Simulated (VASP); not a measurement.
# ZnSiP2 (I-42d) in VASP: a series of runs, part 2 of 2

VASP 6.6.1.

## Step 6: Single point, PBEsol (19.63 Å³/atom)

This run uses another cell than the first one, of 19.63 Å³/atom.

The input, INCAR:

```
PREC = Accurate ; ENCUT = 500
EDIFF = 1E-6 ; ISMEAR = -1
SIGMA = 0.05 ; LREAL = False
LASPH = True ; NELM = 120
ALGO = Normal ; ISIF = 2
LWAVE = False ; LCHARG = True
GGA = PS ; LELF = True
LVHAR = True ; NBANDS = 36
GGA_COMPAT = False
```

The input, KPOINTS:

```
regular mesh
0
Gamma
  7 7 7
```

The input, POSCAR:

```
ZnSiP2
1.0
   -2.7220586492      2.7220586492      5.2988547169
    2.7220586492     -2.7220586492      5.2988547169
    2.7220586492      2.7220586492     -5.2988547169
Zn P Si
2 4 2
Direct
    0.7500000000      0.2500000000      0.5000000000
    0.0000000000      0.0000000000      0.0000000000
    0.1423012000      0.6250000000      0.0173012000
    0.6076988000      0.1250000000      0.9826988000
    0.8750000000      0.8576988000      0.4826988000
    0.3750000000      0.3923012000      0.5173012000
    0.2500000000      0.7500000000      0.5000000000
    0.5000000000      0.5000000000      0.0000000000
```

Potentials or basis: VASP PAW PBE potentials, release 64 (Zn, P, Si).

Launch:

```bash
cat potpaw_PBE.64/Zn/POTCAR potpaw_PBE.64/P/POTCAR potpaw_PBE.64/Si/POTCAR > POTCAR
mpirun -np 1 vasp_std > vasp.out
```

OUTCAR:

```text
PREC = Accurate
   ENCUT = 500
   EDIFF = 1E-6
   ISMEAR = -1
   LREAL = False
   LASPH = True
   NELM = 120
   ISIF = 2
   GGA = PS

 ion  position               nearest neighbor table
   1  0.750  0.250  0.500-   3 2.39   5 2.39   6 2.39   4 2.39
   2  0.000  0.000  0.000-   6 2.39   3 2.39   4 2.39   5 2.39
   3  0.142  0.625  0.017-   7 2.28   8 2.28   2 2.39   1 2.39
   4  0.608  0.125  0.983-   7 2.28   8 2.28   1 2.39   2 2.39
   5  0.875  0.858  0.483-   7 2.28   8 2.28   2 2.39   1 2.39
   6  0.375  0.392  0.517-   7 2.28   8 2.28   1 2.39   2 2.39
   7  0.250  0.750  0.500-   3 2.28   4 2.28   5 2.28   6 2.28
   8  0.500  0.500  0.000-   3 2.28   4 2.28   5 2.28   6 2.28

  LATTYP: Found a body centered tetragonal cell.
 ALAT       =     5.4441172984
 C/A-ratio  =     1.9466350288

  Lattice vectors:

 A1 = (  -2.7220586492,   2.7220586492,   5.2988547169)
 A2 = (   2.7220586492,  -2.7220586492,   5.2988547169)
 A3 = (   2.7220586492,   2.7220586492,  -5.2988547169)

Analysis of symmetry for initial positions (statically):
=====================================================================
 Subroutine PRICEL returns:
[... 186 lines left out ...]
 val. band max:        4.1982420753   @ k =   0.0000   0.0000   0.0000
 cond. band min:       5.4704423404   @ k =   0.0000   0.0000   0.0000
 fundamental gap:      1.2722002651
 Fermi energy:         4.8248551149

 k-point     1 :       0.0000    0.0000    0.0000
  band No.  band energies     occupation
      1      -8.5992      2.00000
      2      -5.7732      2.00000
      3      -5.7659      2.00000
      4      -5.7659      2.00000
      5      -4.2462      2.00000
      6      -2.5129      2.00000
[... 925 lines left out ...]
     35       9.2213      0.00000
     36       9.5473      0.00000

 [... further k-points ...]
[... 5 lines left out ...]
  --------------------------------------------------------------------------------------
  -------------------------------------------------------------------------------------
  Total       -3.7753822     -3.7753822     -3.7174847      0.0000000     -0.0000000      0.0000000
  in kB      -38.5154119    -38.5154119    -37.9247574      0.0000000     -0.0000000      0.0000000
  external PRESSURE =     -38.3185270 kB  Pullay stress =       0.0000000 kB

 VOLUME and BASIS-vectors are now :
 -----------------------------------------------------------------------------
  energy-cutoff  :      500.00
  volume of cell :      157.05
      direct lattice vectors                 reciprocal lattice vectors
    -2.722058649  2.722058649  5.298854717     0.000000000  0.183684507  0.094360013
     2.722058649 -2.722058649  5.298854717     0.183684507  0.000000000  0.094360013
     2.722058649  2.722058649 -5.298854717     0.183684507  0.183684507  0.000000000

 POSITION                                       TOTAL-FORCE (eV/Angst)
 -----------------------------------------------------------------------------------
      0.00000      2.72206      2.64943        -0.000000      0.000000     -0.000000
      0.00000      0.00000      0.00000        -0.000000     -0.000000     -0.000000
      1.36103     -1.26684      3.97414        -0.000000     -0.056999      0.000000
      1.36103      3.98890     -1.32471        -0.000000      0.056999      0.000000
      1.26684      1.36103      6.62357         0.056999      0.000000      0.000000
      1.45522      1.36103      1.32471        -0.056999      0.000000      0.000000
      2.72206      0.00000      2.64943        -0.000000      0.000000      0.000000
      0.00000      0.00000      5.29885        -0.000000      0.000000      0.000000
 -----------------------------------------------------------------------------------
    total drift:                                0.000001      0.000001     -0.000001

  FREE ENERGIE OF THE ION-ELECTRON SYSTEM (eV)
  ---------------------------------------------------
  free  energy   TOTEN  =       -40.1467431560 eV

  energy  without entropy=      -40.1467430952  energy(sigma->0) =      -40.14674313
```

OSZICAR:

```text
N       E                     dE             d eps       ncg     rms          rms(c)
DAV:   1     0.313467347893E+03    0.31347E+03   -0.21906E+04  2880   0.143E+03
DAV:   2    -0.687244871951E+01   -0.32034E+03   -0.30525E+03  2968   0.321E+02
DAV:   3    -0.403817943048E+02   -0.33509E+02   -0.32866E+02  3388   0.106E+02
DAV:   4    -0.414656362251E+02   -0.10838E+01   -0.10786E+01  3504   0.184E+01
DAV:   5    -0.414852346383E+02   -0.19598E-01   -0.19581E-01  3520   0.261E+00    0.109E+01
DAV:   6    -0.402446173344E+02    0.12406E+01   -0.34045E+00  3872   0.471E+01    0.743E+00
DAV:   7    -0.401684889563E+02    0.76128E-01   -0.22280E+00  3172   0.956E+00    0.339E+00
DAV:   8    -0.401504600507E+02    0.18029E-01   -0.59200E-02  3592   0.133E+00    0.118E+00
DAV:   9    -0.401466432167E+02    0.38168E-02   -0.15761E-02  4264   0.132E+00    0.175E-01
DAV:  10    -0.401466347832E+02    0.84335E-05   -0.17012E-03  3968   0.449E-01    0.112E-01
DAV:  11    -0.401467291306E+02   -0.94347E-04   -0.36745E-04  3428   0.926E-02    0.534E-02
DAV:  12    -0.401467403749E+02   -0.11244E-04   -0.14461E-05  3460   0.264E-02    0.186E-02
DAV:  13    -0.401467432220E+02   -0.28471E-05   -0.81818E-06  3200   0.208E-02    0.562E-03
DAV:  14    -0.401467431560E+02    0.65997E-07   -0.14913E-06  1988   0.165E-02
   1 F= -.40146743E+02 E0= -.40146743E+02  d E =-.607081E-07
```

Run time: 3.4 min. Hardware: 1 thread of Intel Xeon Platinum 8259CL at 2.50GHz (Skylake/Cascade Lake), shared host; peak memory 0.42 GiB.

Results:

```yaml
Free_energy: -40.1467 eV
Pressure: -3.8 GPa
Largest_force: 0.057 eV/Å
Band_gap_on_the_k_mesh: 1.27 eV
```

Forces on the atoms (eV/Å):
```
Zn   0.000  0.000  0.000
Zn   0.000  0.000  0.000
P    0.000 -0.057  0.000
P    0.000  0.057  0.000
P    0.057  0.000  0.000
P   -0.057  0.000  0.000
Si   0.000  0.000  0.000
Si   0.000  0.000  0.000
```

Caveat: the cell stands under tension; the PAW data sets were made with another functional, which shifts forces and pressure a little.

## Step 7: The runs side by side

| cell | gap on the mesh (eV) | pressure (GPa) | largest force (eV/Å) |
| --- | --- | --- | --- |
| a = 6.333 Å, angles 130.9, 130.9, 72.0°, 8 atoms | 1.06 | 5.9 | 0.31 |
| a = 6.377 Å, angles 130.9, 130.9, 72.0°, 8 atoms | 1.11 | 3.5 | 0.25 |
| a = 6.421 Å, angles 130.9, 130.9, 72.0°, 8 atoms | 1.15 | 1.4 | 0.19 |
| a = 6.507 Å, angles 130.9, 130.9, 72.0°, 8 atoms | 1.23 | -2.3 | 0.10 |
| a = 6.550 Å, angles 130.9, 130.9, 72.0°, 8 atoms | 1.27 | -3.8 | 0.06 |

Alike in all rows: task single point; level PBEsol; potentials or basis VASP PAW PBE potentials, release 64 (Zn, P, Si); no spin polarisation; k mesh 7 × 7 × 7; cutoff (eV) 500; smearing fermi-dirac 0.05 eV.

Caveats: the PAW data sets were made with another functional, which shifts forces and pressure a little; the cell stands under pressure (at least some runs); the cell stands under tension (at least some runs).

Absolute energies hang on the potentials; compare differences alone.
